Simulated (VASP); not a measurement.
# Zn2SnO3 (P6/mmm) in VASP: single point with PBE

Aim: the single point of Zn2SnO3 with PBE.

All numbers are computed with VASP 6.6.1; they aren't measurements. Logs are shortened: lines on timing, memory, paths and dates and some standing lists are left out, and cuts for length are marked.

## Step 1: The cell of the first run

The structure is hexagonal, space group P6/mmm (No. 191). Conventional cell: a = 4.073 Å, b = 4.073 Å, c = 9.358 Å, α = 90.00°, β = 90.00°, γ = 120.00°. Zn (site symmetry -6m2) has 3 O at 2.35 Å and 3 Zn at 2.35 Å within 3.1 Å. Sn (site symmetry 6/mmm) has 2 O at 1.86 Å within 2.5 Å. O (site symmetry 6/mmm) has 6 Zn at 2.35 Å and 2 O at 2.82 Å within 3.1 Å. O (site symmetry 6mm) has 1 Sn at 1.86 Å within 2.5 Å.

The cell was generated, and may not be a known phase.

## Step 2: Single point, PBE

File INCAR:

```
ALGO = Normal
EDIFF = 1E-6
ENCUT = 1340
GGA = PE
GGA_COMPAT = False
ISIF = 2
ISMEAR = 0
LASPH = True
LCHARG = False
LREAL = False
LWAVE = False
NBANDS = 37
NELM = 120
PREC = Accurate
SIGMA = 0.1
```

File KPOINTS:

```
k-points
0
Gamma
  6 6 2
```

File POSCAR:

```
Zn2SnO3
1.0
    4.0729438931      0.0000000000      0.0000000000
   -2.0364719465      3.5272728796      0.0000000000
    0.0000000000      0.0000000000      9.3582040152
Zn Sn O
2 1 3
Direct
    0.3333333333      0.6666666667      0.0000000000
    0.6666666667      0.3333333333      0.0000000000
    0.0000000000      0.0000000000      0.5000000000
    0.0000000000      0.0000000000      0.0000000000
    0.0000000000      0.0000000000      0.3013266229
    0.0000000000      0.0000000000      0.6986733771
```

Potentials or basis: VASP PAW PBE potentials, release 64 (Zn, Sn_d, O_h).

Launch:

```console
> cat potpaw_PBE.64/Zn/POTCAR potpaw_PBE.64/Sn_d/POTCAR potpaw_PBE.64/O_h/POTCAR > POTCAR
> mpirun -np 1 vasp_std > vasp.out
```

OUTCAR:

```text
EDIFF = 1E-6
   ENCUT = 1340
   GGA = PE
   ISIF = 2
   ISMEAR = 0
   LASPH = True
   LREAL = False
   NELM = 120
   PREC = Accurate

 ion  position               nearest neighbor table
   1  0.333  0.667  0.000-   2 2.35   2 2.35   2 2.35
   2  0.667  0.333  0.000-   1 2.35   1 2.35   1 2.35
   3  0.000  0.000  0.500-   5 1.86   6 1.86
   4  0.000  0.000  0.000-
   5  0.000  0.000  0.301-   3 1.86
   6  0.000  0.000  0.699-   3 1.86

  LATTYP: Found a hexagonal cell.
 ALAT       =     4.0729438931
 C/A-ratio  =     2.2976510997

  Lattice vectors:

 A1 = (   4.0729438931,   0.0000000000,   0.0000000000)
 A2 = (  -2.0364719465,   3.5272728796,   0.0000000000)
 A3 = (   0.0000000000,   0.0000000000,   9.3582040152)

Analysis of symmetry for initial positions (statically):
=====================================================================
 Subroutine PRICEL returns:
 Original cell was already a primitive cell.

 Routine SETGRP: Setting up the symmetry group for a
 hexagonal supercell.

 Subroutine GETGRP returns: Found 24 space group operations
 (whereof 24 operations were pure point group operations)
 out of a pool of 24 trial point group operations.

The static configuration has the point symmetry D_6h.

Analysis of symmetry for dynamics (positions and initial velocities):
=====================================================================
 Subroutine PRICEL returns:
 Original cell was already a primitive cell.

 Routine SETGRP: Setting up the symmetry group for a
 hexagonal supercell.

 Subroutine GETGRP returns: Found 24 space group operations
 (whereof 24 operations were pure point group operations)
 out of a pool of 24 trial point group operations.

The dynamic configuration has the point symmetry D_6h.

 Subroutine INISYM returns: Found 24 space group operations
 (whereof 24 operations are pure point group operations),
 and found     1 'primitive' translations

----------------------------------------------------------------------------------------

                                     Primitive cell

  volume of cell :     134.4436

  direct lattice vectors                    reciprocal lattice vectors
     4.072943893  0.000000000  0.000000000     0.245522655  0.141752571  0.000000000
    -2.036471946  3.527272880  0.000000000     0.000000000  0.283505142  0.000000000
     0.000000000  0.000000000  9.358204015     0.000000000  0.000000000  0.106858111

  length of vectors
     4.072943893  4.072943893  9.358204015     0.283505142  0.283505142  0.106858111

  position of ions in fractional coordinates (direct lattice)
     0.333333333  0.666666667  0.000000000
     0.666666667  0.333333333  0.000000000
     0.000000000  0.000000000  0.500000000
     0.000000000  0.000000000  0.000000000
     0.000000000  0.000000000  0.301326623
     0.000000000  0.000000000  0.698673377

  ion indices of the primitive-cell ions
   primitive index   ion index
                 1           1
                 2           2
                 3           3
                 4           4
                 5           5
                 6           6

----------------------------------------------------------------------------------------

 KPOINTS: k-points

Automatic generation of k-mesh.
 Grid dimensions read from file:
 generate k-points for:    6    6    2

 Generating k-lattice:

  Cartesian coordinates                     Fractional coordinates (reciprocal lattice)
     0.040920443  0.023625429  0.000000000     0.166666667 -0.000000000  0.000000000
     0.000000000  0.047250857  0.000000000     0.000000000  0.166666667  0.000000000
     0.000000000  0.000000000  0.053429055     0.000000000  0.000000000  0.500000000

  Length of vectors
     0.047250857  0.047250857  0.053429055

  Shift w.r.t. Gamma in fractional coordinates (k-lattice)
     0.000000000  0.000000000  0.000000000

 Subroutine IBZKPT returns following result:
 ===========================================

 Found     14 irreducible k-points:

 Following reciprocal coordinates:
            Coordinates               Weight
  0.000000  0.000000  0.000000      1.000000
  0.166667 -0.000000  0.000000      6.000000
  0.333333  0.000000  0.000000      6.000000
  0.500000 -0.000000  0.000000      3.000000
  0.166667  0.166667  0.000000      6.000000
  0.333333  0.166667  0.000000     12.000000
  0.333333  0.333333  0.000000      2.000000
  0.000000  0.000000  0.500000      1.000000
  0.166667 -0.000000  0.500000      6.000000
  0.333333  0.000000  0.500000      6.000000
  0.500000 -0.000000  0.500000      3.000000
  0.166667  0.166667  0.500000      6.000000
  0.333333  0.166667  0.500000     12.000000
  0.333333  0.333333  0.500000      2.000000
   k-points           NKPTS =     14   k-points in BZ     NKDIM =     14   number of bands    NBANDS=     37
   number of dos      NEDOS =    301   number of ions     NIONS =      6
   total plane-waves  NPLWV = 280000
   dimension x,y,z NGX =    50 NGY =   50 NGZ =  112
   dimension x,y,z NGXF=   100 NGYF=  100 NGZF=  224
   ions per type =               2   1   3
   NGX,Y,Z   is equivalent  to a cutoff of  20.41, 20.41, 19.90 a.u.
   NGXF,Y,Z  is equivalent  to a cutoff of  40.82, 40.82, 39.79 a.u.
 SYSTEM =  unknown system
   PREC   = accura    normal or accurate (medium, high low for compatibility)
   ISTART =      0    job   : 0-new  1-cont  2-samecut
   ICHARG =      2    charge: 1-file 2-atom 10-const
   ISPIN  =      1    spin polarized calculation?
   LNONCOLLINEAR =      F non collinear calculations
   LSORBIT =      F    spin-orbit coupling
   LASPH  =      T    aspherical Exc in radial PAW
   ENCUT  = 1340.0 eV  98.49 Ry    9.92 a.u.  12.16 12.16 27.93*2*pi/ulx,y,z
   NELM   =    120;   NELMIN=  2; NELMDL= -5     # of ELM steps
   EDIFF  = 0.1E-05   stopping-criterion for ELM
   LREAL  =      F    real-space projection
   EDIFFG = 0.1E-04   stopping-criterion for IOM
   NSW    =      0    number of steps for IOM
   IBRION =     -1    ionic relax: 0-MD 1-quasi-New 2-CG
   NFREE  =      0    steps in history (QN), initial steepest desc. (CG)
   ISIF   =      2    stress and relaxation
   ISYM   =      2    0-nonsym 1-usesym 2-fastsym
   POTIM  = 0.5000    time-step for ionic-motion
   TEBEG  =    0.0;   TEEND  =   0.0 temperature during run
   PSTRESS=    0.0 pullay stress
   NELECT =      56.0000    total number of electrons
   NUPDOWN=      -1.0000    fix difference up-down
   EMIN   =  10.00;   EMAX   =-10.00  energy-range for DOS
   EFERMI =   0.00;   METHOD = LEGACY
   ISMEAR =     0;   SIGMA  =   0.10  broadening in eV -4-tet -1-fermi 0-gaus
   EFERMI_NEDOS =   21; number of points for ismear=-14 and -15
   IALGO  =     38    algorithm
   IMIX   =      4    mixing-type and parameters
     AMIX     =   0.40;   BMIX     =  1.00
     AMIX_MAG =   1.60;   BMIX_MAG =  1.00
  volume/ion in A,a.u.               =      22.41       151.21
  Fermi-wavevector in a.u.,A,eV,Ry     =   1.222618  2.310413 20.337923  1.494795
  Thomas-Fermi vector in A             =   2.357758
   LORBIT       =      0    0 simple, 1 ext, 2 COOP (PROOUT), +10 PAW based schemes
   GGA     = PE    functional components
   LHFCALC =     F    Hartree Fock is set to
   AEXX    =    0.0000 exact exchange contribution
   IVDW    =     0    specifies the selected vdW correction
   LEPSILON=     F    determine dielectric tensor
   LRPA    =     F    only Hartree local field effects (RPA)
 non-spin polarized calculation
 Gauss-broadening in eV      SIGMA  =   0.10
  energy-cutoff  :     1340.00
  volume of cell :      134.44
 maximum number of plane-waves:     15006
 NGX is ok and might be reduce to    50

 number of electron      55.9999999 magnetization

 Free energy of the ion-electron system (eV)
  ---------------------------------------------------
  ext. energy  EPLUGINS =         0.00000000
  ---------------------------------------------------
  free energy    TOTEN  =       -20.76137717 eV

  energy without entropy =      -20.73920089  energy(sigma->0) =      -20.75028903

 E-fermi :   0.7922     XC(G=0):  -8.1485

 val. band max:        0.7893811689   @ k =   0.3333   0.1667   0.5000
 cond. band min:       0.8053866573   @ k =   0.1667  -0.0000   0.5000
 fundamental gap:      0.0160054884
 Fermi energy:         0.7922278105

 k-point     1 :       0.0000    0.0000    0.0000
  band No.  band energies     occupation
      1     -21.9670      2.00000
      2     -21.3394      2.00000
      3     -21.3394      2.00000
      4     -20.9785      2.00000
      5     -20.9785      2.00000
      6     -16.8829      2.00000
[... 29 lines left out ...]
     36       7.6901      0.00000
     37       7.8038      0.00000

 k-point     2 :       0.1667   -0.0000    0.0000
  band No.  band energies     occupation
      1     -21.9656      2.00000
      2     -21.3396      2.00000
      3     -21.3346      2.00000
      4     -20.9804      2.00000
      5     -20.9790      2.00000
      6     -16.8396      2.00000
[... 29 lines left out ...]
     36       8.0554      0.00000
     37       8.6147      0.00000

 k-point     3 :       0.3333    0.0000    0.0000
  band No.  band energies     occupation
      1     -21.9626      2.00000
      2     -21.3399      2.00000
      3     -21.3249      2.00000
      4     -20.9843      2.00000
      5     -20.9800      2.00000
      6     -16.7959      2.00000
[... 29 lines left out ...]
     36       7.3841      0.00000
     37       7.9656      0.00000
[... 361 lines left out ...]
 k-point    13 :       0.3333    0.1667    0.5000
  band No.  band energies     occupation
      1     -21.9611      2.00000
      2     -21.3367      2.00000
      3     -21.3234      2.00000
      4     -20.9853      2.00000
      5     -20.9815      2.00000
      6     -16.8604      2.00000
[... 29 lines left out ...]
     36       7.9802      0.00000
     37       8.9310      0.00000

 k-point    14 :       0.3333    0.3333    0.5000
  band No.  band energies     occupation
      1     -21.9604      2.00000
      2     -21.3289      2.00000
      3     -21.3289      2.00000
      4     -20.9840      2.00000
      5     -20.9840      2.00000
      6     -16.8503      2.00000
[... 29 lines left out ...]
     36       9.3035      0.00000
     37       9.3035      0.00000

------------------------ aborting loop because EDIFF is reached ----------------------------------------

  FORCE on cell =-STRESS in cart. coord.  units (eV):
  Direction    XX          YY          ZZ          XY          YZ          ZX
  --------------------------------------------------------------------------------------
  -------------------------------------------------------------------------------------
  Total        0.0963123      0.0963123      0.2279435      0.0000000     -0.0000000     -0.0000000
  in kB        1.1477633      1.1477633      2.7164258      0.0000000     -0.0000000     -0.0000000
  external PRESSURE =       1.6706508 kB  Pullay stress =       0.0000000 kB

 VOLUME and BASIS-vectors are now :
 -----------------------------------------------------------------------------
  energy-cutoff  :     1340.00
  volume of cell :      134.44
      direct lattice vectors                 reciprocal lattice vectors
     4.072943893  0.000000000  0.000000000     0.245522655  0.141752571  0.000000000
    -2.036471946  3.527272880  0.000000000     0.000000000  0.283505142  0.000000000
     0.000000000  0.000000000  9.358204015     0.000000000  0.000000000  0.106858111

 POSITION                                       TOTAL-FORCE (eV/Angst)
 -----------------------------------------------------------------------------------
     -0.00000      2.35152      0.00000        -0.000000      0.000000     -0.000000
      2.03647      1.17576      0.00000        -0.000000      0.000000      0.000000
      0.00000      0.00000      4.67910         0.000000      0.000000      0.000000
      0.00000      0.00000      0.00000         0.000000      0.000000      0.000000
      0.00000      0.00000      2.81988         0.000000     -0.000000     -0.025756
      0.00000      0.00000      6.53833         0.000000      0.000000      0.025756
 -----------------------------------------------------------------------------------
    total drift:                                0.000000     -0.000000     -0.000000

  FREE ENERGIE OF THE ION-ELECTRON SYSTEM (eV)
  ---------------------------------------------------
  free  energy   TOTEN  =       -20.7613771656 eV

  energy  without entropy=      -20.7392008946  energy(sigma->0) =      -20.75028903
```

Wall time 4.7 min (1 thread of AMD EPYC 7R13 (Zen 3), shared host); peak memory 0.73 GiB.

What came out:

* Free energy: -20.7614 eV
* Pressure: 0.2 GPa
* Largest force: 0.026 eV/Å
* Band gap on the k mesh: zero (bands 28 and 29 overlap by 1.31 eV)

Forces in eV/Å, atoms in the order of the input:
```
Zn   0.000  0.000  0.000
Zn   0.000  0.000  0.000
Sn   0.000  0.000  0.000
O    0.000  0.000  0.000
O    0.000  0.000 -0.026
O    0.000  0.000  0.026
```

Stress tensor (GPa, compression positive):
```
0.11 0.00 0.00
0.00 0.11 0.00
0.00 0.00 0.27
```

Caveat: spin-orbit coupling is left out, which moves the levels of the heavy elements.
